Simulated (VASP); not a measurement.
# BP (F-43m) in VASP: further runs, part 2 of 2

VASP 6.6.1. The steps go on from the part before.

## Step 3: Single point, r2SCAN

Contents of POSCAR:

```
BP
1.0
    2.2682668141     -2.2682668141      0.0000000000
    2.2682668141      0.0000000000     -2.2682668141
    9.0730672565      9.0730672565      9.0730672565
B P
6 6
Direct
    1.0000000000      0.0000000000      0.5000000000
    0.3333333333      0.3333333333      0.3333333333
    0.6666666667      0.6666666667      0.6666666667
    1.0000000000      1.0000000000      0.0000000000
    0.3333333333      0.3333333333      0.8333333333
    0.6666666667      0.6666666667      0.1666666667
    0.6666666667      0.6666666667      0.5416666667
    1.0000000000      1.0000000000      0.3750000000
    0.3333333333      0.3333333333      0.7083333333
    0.6666666667      0.6666666667      0.0416666667
    0.0000000000      0.0000000000      0.8750000000
    0.3333333333      0.3333333333      0.2083333333
```

Contents of INCAR.step1:

```
SYSTEM = BP
PREC = Accurate ; ENCUT = 520
ISMEAR = 0 ; SIGMA = 0.05
LREAL = .False. ; LASPH = .True.
NELM = 80 ; NBANDS = 36
GGA = PE ; ALGO = Normal
EDIFF = 1E-4 ; LWAVE = .True.
LCHARG = .False.
```

Contents of INCAR.step2:

```
SYSTEM = BP
PREC = Accurate ; ENCUT = 520
EDIFF = 1E-6 ; ISMEAR = 0
SIGMA = 0.05 ; LREAL = .False.
LASPH = .True. ; NELM = 80
ALGO = Normal ; ISIF = 2
LWAVE = .False. ; LCHARG = .False.
METAGGA = R2SCAN ; LMIXTAU = .True.
NBANDS = 36 ; ISTART = 1
```

Contents of KPOINTS:

```
regular mesh
0
Gamma
  10 10 2
  0 0 0
```

Potentials or basis: VASP PAW PBE potentials, release 64 (B, P).

The run is started by

```bash
> cat potpaw_PBE.64/B/POTCAR potpaw_PBE.64/P/POTCAR > POTCAR
> cp INCAR.step1 INCAR
> mpirun -np 1 vasp_std > vasp.out
> cp INCAR.step2 INCAR
> mpirun -np 1 vasp_std > vasp.out
```

OUTCAR:

```text
SYSTEM = BP
   PREC = Accurate
   ENCUT = 520
   EDIFF = 1E-6
   ISMEAR = 0
   LREAL = .False.
   LASPH = .True.
   NELM = 80
   ISIF = 2
   METAGGA = R2SCAN
   ISTART = 1

 ion  position               nearest neighbor table
   1  0.000  0.000  0.500-   7 1.96   8 1.96   7 1.96   7 1.96
   2  0.333  0.333  0.333-   8 1.96  12 1.96   8 1.96   8 1.96
   3  0.667  0.667  0.667-   9 1.96   9 1.96   9 1.96   7 1.96
   4  0.000  0.000  0.000-  10 1.96  11 1.96  10 1.96  10 1.96
   5  0.333  0.333  0.833-  11 1.96   9 1.96  11 1.96  11 1.96
   6  0.667  0.667  0.167-  12 1.96  12 1.96  12 1.96  10 1.96
   7  0.667  0.667  0.542-   1 1.96   3 1.96   1 1.96   1 1.96
   8  0.000  0.000  0.375-   2 1.96   1 1.96   2 1.96   2 1.96
   9  0.333  0.333  0.708-   3 1.96   3 1.96   3 1.96   5 1.96
  10  0.667  0.667  0.042-   4 1.96   6 1.96   4 1.96   4 1.96
  11  0.000  0.000  0.875-   5 1.96   4 1.96   5 1.96   5 1.96
  12  0.333  0.333  0.208-   6 1.96   6 1.96   6 1.96   2 1.96

  LATTYP: Found a hexagonal cell.
 ALAT       =     3.2078136916
 C/A-ratio  =     4.8989794856

  Lattice vectors:

 A1 = (  -2.2682668141,   0.0000000000,   2.2682668141)
 A2 = (   2.2682668141,  -2.2682668141,   0.0000000000)
 A3 = (   9.0730672565,   9.0730672565,   9.0730672565)

Analysis of symmetry for initial positions (statically):
=====================================================================
 Subroutine PRICEL returns following result:

  LATTYP: Found a face centered cubic cell.
 ALAT       =     4.5365336289

  Lattice vectors:

 A1 = (  -2.2682668146,  -2.2682668143,  -0.0000000002)
 A2 = (  -0.0000000014,  -2.2682668148,   2.2682668134)
 A3 = (  -2.2682668141,   0.0000000000,   2.2682668141)

[... 158 lines left out ...]
   METAGGA = R2SCAN    functional components
   LHFCALC =     F    Hartree Fock is set to
   AEXX    =    0.0000 exact exchange contribution
   IVDW    =     0    specifies the selected vdW correction
   LEPSILON=     F    determine dielectric tensor
   LRPA    =     F    only Hartree local field effects (RPA)
 non-spin polarized calculation
 Gauss-broadening in eV      SIGMA  =   0.05
  energy-cutoff  :      520.00
  volume of cell :      140.04
 maximum number of plane-waves:      3816
   NGX = 11   NGY = 11   NGZ = 59

 number of electron      48.0000003 magnetization

 Free energy of the ion-electron system (eV)
  ---------------------------------------------------
  ext. energy  EPLUGINS =         0.00000000
  ---------------------------------------------------
  free energy    TOTEN  =      -103.86890520 eV

  energy without entropy =     -103.86890520  energy(sigma->0) =     -103.86890520

 E-fermi :   7.6543     XC(G=0): -11.5052

 val. band max:        7.4004765342   @ k =   0.0000   0.0000   0.0000
 cond. band min:       8.8713882163   @ k =   0.4000   0.0000   0.5000
 fundamental gap:      1.4709116821
 Fermi energy:         7.6542674432

 k-point     1 :       0.0000    0.0000    0.0000
  band No.  band energies     occupation
      1      -8.8678      2.00000
      2      -8.3442      2.00000
      3      -8.3442      2.00000
      4      -6.8539      2.00000
      5      -6.8539      2.00000
      6      -5.3721      2.00000
[... 925 lines left out ...]
     35      13.2490      0.00000
     36      13.7632      0.00000

 [... further k-points ...]

------------------------ aborting loop because EDIFF is reached ----------------------------------------

  FORCE on cell =-STRESS in cart. coord.  units (eV):
  Direction    XX          YY          ZZ          XY          YZ          ZX
  --------------------------------------------------------------------------------------
  -------------------------------------------------------------------------------------
  Total       -0.4477165     -0.4477165     -0.4477165     -0.0034139     -0.0034139     -0.0034139
  in kB       -5.1221233     -5.1221233     -5.1221233     -0.0390573     -0.0390573     -0.0390573
  external PRESSURE =      -5.1221233 kB  Pullay stress =       0.0000000 kB

 VOLUME and BASIS-vectors are now :
 -----------------------------------------------------------------------------
  energy-cutoff  :      520.00
  volume of cell :      140.04
      direct lattice vectors                 reciprocal lattice vectors
     2.268266814 -2.268266814  0.000000000     0.146955081 -0.293910162  0.146955081
     2.268266814  0.000000000 -2.268266814     0.146955081  0.146955081 -0.293910162
     9.073067256  9.073067256  9.073067256     0.036738770  0.036738770  0.036738770

 POSITION                                       TOTAL-FORCE (eV/Angst)
 -----------------------------------------------------------------------------------
      4.53653      4.53653      4.53653         0.000124      0.000124      0.000124
      4.53653      2.26827      2.26827         0.000124      0.000124      0.000124
      9.07307      4.53653      4.53653         0.000124      0.000124      0.000124
      0.00000      0.00000      0.00000         0.000124      0.000124      0.000124
      9.07307      6.80480      6.80480         0.000124      0.000124      0.000124
      4.53653      0.00000      0.00000         0.000124      0.000124      0.000124
      7.93893      3.40240      3.40240        -0.000124     -0.000124     -0.000124
      3.40240      3.40240      3.40240        -0.000124     -0.000124     -0.000124
      7.93893      5.67067      5.67067        -0.000124     -0.000124     -0.000124
      3.40240     -1.13413     -1.13413        -0.000124     -0.000124     -0.000124
      7.93893      7.93893      7.93893        -0.000124     -0.000124     -0.000124
      3.40240      1.13413      1.13413        -0.000124     -0.000124     -0.000124
 -----------------------------------------------------------------------------------
    total drift:                                0.000435      0.000435      0.000435

  FREE ENERGIE OF THE ION-ELECTRON SYSTEM (eV)
  ---------------------------------------------------
  free  energy   TOTEN  =      -103.8689051972 eV

  energy  without entropy=     -103.8689051972  energy(sigma->0) =     -103.86890520
```

OUTCAR.step1:

```text
SYSTEM = BP
   PREC = Accurate
   ENCUT = 520
   ISMEAR = 0
   LREAL = .False.
   LASPH = .True.
   NELM = 80
[... 1196 lines left out ...]
      3.40240     -1.13413     -1.13413        -0.000109     -0.000109     -0.000109
      7.93893      7.93893      7.93893        -0.000109     -0.000109     -0.000109
      3.40240      1.13413      1.13413        -0.000109     -0.000109     -0.000109
 -----------------------------------------------------------------------------------
    total drift:                               -0.000025     -0.000025     -0.000025

  FREE ENERGIE OF THE ION-ELECTRON SYSTEM (eV)
  ---------------------------------------------------
  free  energy   TOTEN  =       -77.5830325016 eV

  energy  without entropy=      -77.5830325016  energy(sigma->0) =      -77.58303250
```

OSZICAR.step1:

```text
N       E                     dE             d eps       ncg     rms          rms(c)
DAV:   1     0.137845318538E+03    0.13785E+03   -0.21380E+04  2016   0.120E+03
DAV:   2    -0.710370988666E+02   -0.20888E+03   -0.19494E+03  2580   0.202E+02
DAV:   3    -0.816668407730E+02   -0.10630E+02   -0.10516E+02  2616   0.435E+01
DAV:   4    -0.818367157781E+02   -0.16988E+00   -0.16917E+00  2640   0.602E+00
DAV:   5    -0.818401036203E+02   -0.33878E-02   -0.33837E-02  2548   0.788E-01    0.177E+01
DAV:   6    -0.781637539206E+02    0.36763E+01   -0.64498E+00  2396   0.937E+00    0.972E+00
DAV:   7    -0.776138801652E+02    0.54987E+00   -0.18196E+00  2684   0.497E+00    0.216E+00
DAV:   8    -0.775793914103E+02    0.34489E-01   -0.18360E-01  2448   0.177E+00    0.444E-01
DAV:   9    -0.775824149323E+02   -0.30235E-02   -0.81270E-03  2600   0.411E-01    0.139E-01
DAV:  10    -0.775828916150E+02   -0.47668E-03   -0.93688E-04  2340   0.122E-01    0.434E-02
DAV:  11    -0.775830238659E+02   -0.13225E-03   -0.12635E-04  1736   0.604E-02    0.370E-02
DAV:  12    -0.775830325016E+02   -0.86357E-05   -0.23811E-05  1384   0.226E-02
   1 F= -.77583033E+02 E0= -.77583033E+02  d E =-.531690E-13
```

It took 9.3 min on 1 thread of Intel Xeon Platinum 8375C at 2.90GHz (Ice Lake), shared host; peak memory 0.32 GiB.

What came out:

```yaml
Free_energy: -103.8689 eV
Pressure: -0.5 GPa
Band_gap_on_the_k_mesh: 1.47 eV
```

Caveat: the PAW data sets were made with another functional, which shifts forces and pressure a little. A k mesh can miss the band edges.
